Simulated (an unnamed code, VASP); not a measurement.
# Si7Ge in VASP and in the unnamed code

The input POSCAR:

```
Si7Ge
1.0
    5.5338532575     -0.1290362068      0.0728817733
   -0.1290362068      5.4354750400      0.1120356442
    0.0728817733      0.1120356442      5.3995237220
Si Ge
7 1
Direct
    0.2517662582      0.2332024265      0.2688788387
   -0.0138001150      0.5082026123      0.4782103210
    0.5095650343      0.4981049235      0.0140792784
    0.4991806899      0.0076725324      0.5108382739
    0.7457637841      0.2685432586      0.7516457219
    0.7553348711      0.7325211239      0.2440963593
    0.2495388817      0.7462298330      0.7396111617
    0.0026505957      0.0055232898     -0.0073599550
```

File INCAR.step1:

```
ALGO = Normal
EDIFF = 1E-5
ENCUT = 550
GGA = PE
GGA_COMPAT = False
ISMEAR = 0
LASPH = True
LCHARG = False
LREAL = False
LWAVE = True
NBANDS = 31
NELM = 120
PREC = Accurate
SIGMA = 0.05
```

INCAR.step2

```
ALGO = Normal
EDIFF = 1E-6
ENCUT = 550
GGA_COMPAT = False
ISIF = 2
ISMEAR = 0
ISTART = 1
LASPH = True
LCHARG = False
LMIXTAU = True
LREAL = False
LWAVE = False
METAGGA = R2SCAN
NBANDS = 31
NELM = 120
PREC = Accurate
SIGMA = 0.05
```

The input KPOINTS:

```
k-points
0
Gamma
  6 6 6
```

Input for the unnamed code:

```yaml
crystal:
  lattice:
    - [5.5338532575, -0.1290362068, 0.0728817733]
    - [-0.1290362068, 5.43547504, 0.1120356442]
    - [0.0728817733, 0.1120356442, 5.399523722]
  atoms:
    - { symbol: Si, position: [0.2517662582, 0.2332024265, 0.2688788387] }
    - { symbol: Si, position: [-0.013800115, 0.5082026123, 0.478210321] }
    - { symbol: Si, position: [0.5095650343, 0.4981049235, 0.0140792784] }
    - { symbol: Si, position: [0.4991806899, 0.0076725324, 0.5108382739] }
    - { symbol: Si, position: [0.7457637841, 0.2685432586, 0.7516457219] }
    - { symbol: Si, position: [0.7553348711, 0.7325211239, 0.2440963593] }
    - { symbol: Si, position: [0.2495388817, 0.746229833, 0.7396111617] }
    - { symbol: Ge, position: [0.0026505957, 0.0055232898, -0.007359955] }
basis:
  ecutwfc: 500
kpoints:
  mp_grid: { grid: [6, 6, 6] }
hamiltonian:
  xc: r2scan
scf:
  occupations: { method: gaussian, width: 0.05 }
output:
  forces: true
  stress: true
  eigenvalues: true
```

Change from the starting cell: all atoms moved at random (sigma 0.06 Å a component), cell strained at random (sigma 0.03).

Alike in both runs: task single point; functional r2SCAN; k mesh 6 × 6 × 6; occupations gaussian, width 0.05 eV; no spin polarisation.

|  | VASP | unnamed code |
| --- | --- | --- |
| version | VASP 6.6.1 | unnamed code |
| potentials or method | VASP PAW PBE potentials, release 64 (Si, Ge_d) | scalar-relativistic, plane waves, PAW |
| plane-wave cutoff (eV) | 550 | 500 |
| valence electrons in the cell | 42 | 42 |

VASP gave:

| Item | Value |
| --- | --- |
| gap on the k mesh at the Fermi level (eV) | 0.03 |
| least direct gap on the mesh (eV) | 0.03 |
| pressure (GPa) | 1.7 |
| traceless stress, the component that is largest in VASP (GPa) | -4.80 |
| rms of the force components (eV/Å) | 0.976 |

Task: Which values does the unnamed code return?

Result: gap on the k mesh at the Fermi level (eV): 0.03; least direct gap on the mesh (eV): 0.03; pressure (GPa): 1.9; traceless stress, the component that is largest in VASP (GPa): -4.79; rms of the force components (eV/Å): 0.981.

VASP's potentials were made for PBE, not for r2SCAN. Atom by atom the forces differ by 0.008 eV/Å (rms over components). With one functional, cell and mesh, what is left measures potentials, basis and numerics.

Time and hardware:

|  | VASP | unnamed code |
| --- | --- | --- |
| wall time | not given | 76 s |
| run on | 1 core | 2 threads |
| processor | Intel Xeon 6975P-C (Granite Rapids) | Intel Xeon at 2.5 GHz (Skylake/Cascade Lake) |
| launch command | `mpirun -np 1 vasp_std > vasp.out` | `dft run input.yaml --threads 2 --pin off --max-ram 5120MiB --backend cpu --events-out ev --progress --plain --runs-dir out` |

Each run was timed once on a shared host, so it is rough. A time includes anything else that the run computed. The unnamed code was a development build. These times show the scale of the cost.
